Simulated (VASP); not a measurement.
Input of a VASP 6.6.1 run:

Contents of INCAR:

```
PREC = Accurate
ENCUT = 520
EDIFF = 1E-7
ISMEAR = -1
SIGMA = 0.1
LREAL = False
LASPH = True
NELM = 60
ALGO = Normal
ISIF = 2
LWAVE = False
LCHARG = True
GGA = CA
LELF = True
LVHAR = True
NBANDS = 17
```

Contents of KPOINTS:

```
Automatic mesh
0
Gamma
  12 12 12
```

POSCAR

```
Ni
1.0
    0.0000000000      2.5322910010      2.5322910010
    2.5322910010      0.0000000000      2.5322910010
    2.5322910010      2.5322910010      0.0000000000
Ni
2
Direct
    0.1250000000      0.1250000000      0.1250000000
    0.8750000000      0.8750000000      0.8750000000
```

Potentials or basis: VASP PAW LDA potentials, release 64 (Ni).

Launch:

```sh
$ cat potpaw_LDA.64/Ni/POTCAR > POTCAR
$ mpirun -np 1 vasp_std > vasp.out
```

Predict the pressure.

-7.7 GPa.

Estimate the band gap on the k mesh.

zero (band 10 reaches 4.44 eV, above the bottom of band 11 at 4.13 eV).

Caveat: the run has no spin polarisation. Spin polarisation is off, so any magnetic state and its effect on volume and gap are missing.

Time and hardware: the LDA single point behind this (2 atoms in its input) took 15 s of wall time on one MPI rank of Intel Xeon 6975P-C (Granite Rapids). The host was shared with other jobs, which can slow a run.
